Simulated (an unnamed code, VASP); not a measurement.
Ge2Sb2Te5 in VASP and in the unnamed code

The input INCAR:

```
PREC = Accurate
ENCUT = 520
EDIFF = 1E-6
ISMEAR = 0
SIGMA = 0.03
LREAL = F
LASPH = T
NELM = 60
ALGO = Normal
ISIF = 2
LWAVE = F
LCHARG = F
GGA = PE
NBANDS = 44
```

KPOINTS

```
Automatic mesh
0
Gamma
  12 12 2
```

File POSCAR:

```
Ge2Sb2Te5
1.0
    4.1776229135      0.0000000000      0.0000000000
   -2.0888114567      3.6179275706      0.0000000000
    0.0000000000      0.0000000000     18.8444214384
Ge Sb Te
2 2 5
Direct
    0.0000000000      0.0000000000      0.3313200918
    0.0000000000      0.0000000000      0.6686799082
    0.3333333333      0.6666666667      0.1120971408
    0.6666666667      0.3333333333      0.8879028592
    0.0000000000      0.0000000000      0.0000000000
    0.3333333333      0.6666666667      0.7914345914
    0.6666666667      0.3333333333      0.2085654086
    0.3333333333      0.6666666667      0.4096023866
    0.6666666667      0.3333333333      0.5903976134
```

Input for the unnamed code:

```yaml
crystal:
  lattice:
    - [4.1776229135, 0.0, 0.0]
    - [-2.0888114567, 3.6179275706, 0.0]
    - [0.0, 0.0, 18.8444214384]
  atoms:
    - { symbol: Ge, position: [0.0, 0.0, 0.3313200918] }
    - { symbol: Ge, position: [0.0, 0.0, 0.6686799082] }
    - { symbol: Sb, position: [0.3333333333, 0.6666666667, 0.1120971408] }
    - { symbol: Sb, position: [0.6666666667, 0.3333333333, 0.8879028592] }
    - { symbol: Te, position: [0.0, 0.0, 0.0] }
    - { symbol: Te, position: [0.3333333333, 0.6666666667, 0.7914345914] }
    - { symbol: Te, position: [0.6666666667, 0.3333333333, 0.2085654086] }
    - { symbol: Te, position: [0.3333333333, 0.6666666667, 0.4096023866] }
    - { symbol: Te, position: [0.6666666667, 0.3333333333, 0.5903976134] }
basis:
  ecutwfc: 420
kpoints:
  mp_grid: { grid: [12, 12, 2] }
hamiltonian:
  xc: pbe
scf:
  occupations: { method: gaussian, width: 0.03 }
output:
  forces: true
  stress: true
  eigenvalues: true
```

Alike in both runs: task single point; functional PBE; k mesh 12 × 12 × 2; occupations gaussian, width 0.03 eV; no spin polarisation.

```csv
,VASP,unnamed code
version,VASP 6.6.1,unnamed code
potentials or method,"VASP PAW PBE potentials, release 64 (Ge_d, Sb, Te)","scalar-relativistic, plane waves, PAW"
plane-wave cutoff (eV),520,420
valence electrons in the cell,68,138
```

The unnamed code gave:

| Quantity | Value |
| --- | --- |
| gap on the k mesh at the Fermi level (eV) | none |
| pressure (GPa) | 0.1 |
| traceless stress, the component that is largest in VASP (GPa) | -1.34 |
| rms of the force components (eV/Å) | 0.070 |

Q: Estimate VASP's values.

A: gap on the k mesh at the Fermi level (eV): none; pressure (GPa): 0.1; traceless stress, the component that is largest in VASP (GPa): -1.33; rms of the force components (eV/Å): 0.062.

Atom by atom the forces differ by 0.010 eV/Å (rms over components). A gap of «none» marks a metal or a gap that the smearing closes. VASP's potentials hold 68 valence electrons a cell and the unnamed code's 138, so a difference there can come from the potentials and not from the codes.

Neither program's run includes spin-orbit coupling.

How long it took:

|  | VASP | unnamed code |
| --- | --- | --- |
| wall time | not given | 12 s |
| run on | 1 core | 2 threads |
| processor | AMD EPYC 9R45 (Zen 5) | Intel Xeon 6975P-C (Granite Rapids) |
| launch command | `mpirun -np 1 vasp_std > vasp.out` | `dft run input.yaml --threads 2 --pin off --max-ram 4096MiB --backend cpu --events-out ev --progress --plain --runs-dir out` |

Each run was timed once on a shared host, so it is rough. A run may also have computed things that aren't shown. The unnamed code was a development build.
